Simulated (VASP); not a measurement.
Write the native input for VASP 6.6.1 that does the following.

```
Task                   : relaxation of cell and atoms
Functional             : PBE
Potentials or basis    : VASP PAW PBE potentials, release 64 (Hf_pv, Si, W_sv)
Cutoff                 : 500 eV
k mesh                 : 5 × 5 × 3
Occupations            : gaussian, width 0.2 eV
Spin                   : no spin polarisation
Dipole correction      : no
Further INCAR settings : ALGO = Normal; EDIFF = 1e-07; IBRION = 2; EDIFFG = -0.08; NSW = 36; ISIF = 3
```

The structure of HfSi3W lies in POSCAR:

```
HfSi3W
1.0
    4.1279468300      0.0000000000      0.0000000000
   -2.0639734100      3.5749068200      0.0000000000
    0.0000000000      0.0000000000      5.0961371200
Hf Si W
1 3 1
Direct
    0.6666666700      0.3333333300      0.0000000000
    0.0000000000      0.0000000000      0.7552470000
    0.0000000000      0.0000000000      0.2447530000
    0.6666666700      0.3333333300      0.5000000000
    0.3333333300      0.6666666700      0.5000000000
```

The cell was generated, and may not be a known phase.

The input as run:

INCAR

```
PREC = Accurate ; ENCUT = 500
EDIFF = 1E-7 ; ISMEAR = 0
SIGMA = 0.2 ; LREAL = False
LASPH = True ; NELM = 120
ALGO = Normal ; ISIF = 3
LWAVE = False ; LCHARG = False
GGA = PE ; IBRION = 2
NSW = 36 ; EDIFFG = -0.08
GGA_COMPAT = False ; NELMIN = 4
```

KPOINTS

```
regular mesh
0
Gamma
  5 5 3
```

Potentials or basis: VASP PAW PBE potentials, release 64 (Hf_pv, Si, W_sv).

Command:

```console
$ cat potpaw_PBE.64/Hf_pv/POTCAR potpaw_PBE.64/Si/POTCAR potpaw_PBE.64/W_sv/POTCAR > POTCAR
$ mpirun -np 1 vasp_std > vasp.out
```

Results of the run:

```
Relaxed volume                        : 16.34 Å³/atom
Relaxed cell                          : a = 4.288 Å, b = 4.288 Å, c = 5.129 Å, α = 90.00°, β = 90.00°, γ = 120.00°
Space group after relaxing (to 0.1 Å) : P-6m2 (No. 187)
Energy gained by relaxing             : 82.4 meV/atom
Ionic steps                           : 7
Pressure after relaxing               : 0.0 GPa
Largest force after relaxing          : 0.008 eV/Å
Band gap on the k mesh                : zero (bands 18 and 19 overlap by 1.46 eV)
```

Caveat: the k points lie up to 0.41 Å⁻¹ apart in the final cell, too coarse for converged energies and pressures of a metal; spin-orbit coupling is left out, which moves the levels of the heavy elements.

Wall time 3.8 min on 1 thread of Intel Xeon 8481C, with other jobs on the host, peak memory 0.2 GiB.
